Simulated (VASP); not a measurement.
Write the native input for VASP 6.6.1 that does the following.

```
Task                   : single point
Functional             : PBE
Potentials or basis    : VASP PAW PBE potentials, release 64 (Ge_d)
Cutoff                 : 520 eV
k mesh                 : 15 × 15 × 4
Occupations            : gaussian, width 0.15 eV
Spin                   : no spin polarisation
Dipole correction      : no
Further INCAR settings : ALGO = Normal; EDIFF = 1e-06; NBANDS = 66
```

The structure of Ge lies in POSCAR:

```
Ge
1.0
    4.0658732115      0.0000000000      0.0000000000
   -2.0329366058      3.5211494897      0.0000000000
    0.0000000000      0.0000000000     13.3363336065
Ge
8
Direct
    0.0000000000      0.0000000000      0.4039628952
    0.0000000000      0.0000000000      0.5960371048
    0.0000000000      0.0000000000      0.9039628952
    0.0000000000      0.0000000000      0.0960371048
    0.3333333333      0.6666666667      0.3442031336
    0.6666666667      0.3333333333      0.6557968664
    0.6666666667      0.3333333333      0.8442031336
    0.3333333333      0.6666666667      0.1557968664
```

This isn't the form of Ge at room conditions, which is diamond.

This cell differs from its parent crystal: atoms shifted along a free coordinate, c/a of the conventional cell at fixed volume 3.2801.

One way to write it, as run:

INCAR

```
SYSTEM = Ge
PREC = Accurate ; ENCUT = 520
EDIFF = 1E-6 ; ISMEAR = 0
SIGMA = 0.15 ; LREAL = .False.
LASPH = .True. ; NELM = 60
ALGO = Normal ; ISIF = 2
LWAVE = .False. ; LCHARG = .False.
GGA = PE ; NBANDS = 66
```

KPOINTS

```
Automatic mesh
0
Gamma
  15 15 4
  0 0 0
```

Potentials or basis: VASP PAW PBE potentials, release 64 (Ge_d).

The run is started by

```sh
$ cat potpaw_PBE.64/Ge_d/POTCAR > POTCAR
$ mpirun -np 1 vasp_std > vasp.out
```

Results of the run:

```yaml
Pressure: 0.0 GPa
Largest_force: 0.579 eV/Å
Band_gap_on_the_k_mesh: zero (bands 56 and 57 overlap by 0.14 eV)
```

Caveat: semilocal functionals underestimate gaps, and a narrow one can read as zero.

It took 7.1 min on 1 thread of Intel(R) Xeon(R) 6975P-C (Granite Rapids) (shared host), peak memory 0.74 GiB.
